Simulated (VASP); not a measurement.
A run of VASP 6.6.1 is set up as follows.

Contents of INCAR:

```
SYSTEM = AlB2As3
  ALGO = Normal
  EDIFF = 1E-6
  ENCUT = 520
  GGA = PE
  ISIF = 2
  ISMEAR = 0
  LASPH = .TRUE.
  LCHARG = .FALSE.
  LREAL = .FALSE.
  LWAVE = .FALSE.
  NBANDS = 21
  NELM = 60
  PREC = Accurate
  SIGMA = 0.1
```

File KPOINTS:

```
k-points
0
G
  4 4 4
  0 0 0
```

File POSCAR:

```
AlB2As3
1.0
   -2.2531583207      2.2531583207      4.4488958498
    2.2531583207     -2.2531583207      4.4488958498
    2.2531583207      2.2531583207     -4.4488958498
Al B As
1 2 3
Direct
    0.0000000000      0.0000000000      0.0000000000
    0.5000000000      0.0000000000      0.5000000000
    0.0000000000      0.5000000000      0.5000000000
    0.7500000000      0.2500000000      0.5000000000
    0.2500000000      0.7500000000      0.5000000000
    0.5000000000      0.5000000000      0.0000000000
```

Potentials or basis: VASP PAW PBE potentials, release 64 (Al, B, As).

Command:

```sh
$ cat potpaw_PBE.64/Al/POTCAR potpaw_PBE.64/B/POTCAR potpaw_PBE.64/As/POTCAR > POTCAR
$ mpirun -np 1 vasp_std > vasp.out
```

(1) What does it give for the pressure?

(2) What does it give for the band gap on the k mesh?

## Answers

(1) 0.0 GPa.

(2) zero (bands 12 and 13 overlap by 1.91 eV).

Caveat: the k points lie up to 0.39 Å⁻¹ apart, too coarse for converged energies and pressures of a metal.

Time and hardware: the PBE single point behind this (6 atoms in its input) needed 22 s (wall time) on one MPI rank of AMD EPYC 9R45 (Zen 5). The host was shared, so the time is rough.
